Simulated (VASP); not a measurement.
Wanted: the native input for a VASP 6.6.1 run.

```
Task                   : single point
Functional             : PBE
Potentials or basis    : VASP PAW PBE potentials, release 64 (N)
Cutoff                 : 520 eV
k mesh                 : 1 × 1 × 1
Occupations            : gaussian, width 0.01 eV
Spin                   : no spin polarisation
Dipole correction      : no
Further INCAR settings : ALGO = Normal; EDIFF = 1e-06; NBANDS = 12
```

The structure of N2 lies in POSCAR:

```
N
1.0
   12.0000000000      0.0000000000      0.0000000000
    0.0000000000     12.0000000000      0.0000000000
    0.0000000000      0.0000000000     12.0000000000
N
2
Direct
    0.5000000000      0.5000000000      0.4542500000
    0.5000000000      0.5000000000      0.5457500000
```

The input as run:

INCAR

```
SYSTEM = N
PREC = Accurate
ENCUT = 520
EDIFF = 1E-6
ISMEAR = 0
SIGMA = 0.01
LREAL = .False.
LASPH = .True.
NELM = 100
ALGO = Normal
ISIF = 2
LWAVE = .False.
LCHARG = .False.
GGA = PE
NBANDS = 12
```

KPOINTS

```
Automatic mesh
0
Gamma
  1 1 1
  0 0 0
```

Potentials or basis: VASP PAW PBE potentials, release 64 (N).

Launch:

```bash
$ cat potpaw_PBE.64/N/POTCAR > POTCAR
$ mpirun -np 1 vasp_gam > vasp.out
```

Results of the run:

* Largest force: 2.432 eV/Å
* Gap between the frontier levels: 8.25 eV

Caveat: the standard files for N, O and F lose accuracy on very short bonds.

Run time: 2.4 min on 1 thread of Intel Xeon 8259CL, with other jobs on the host, peak memory 1.1 GiB.
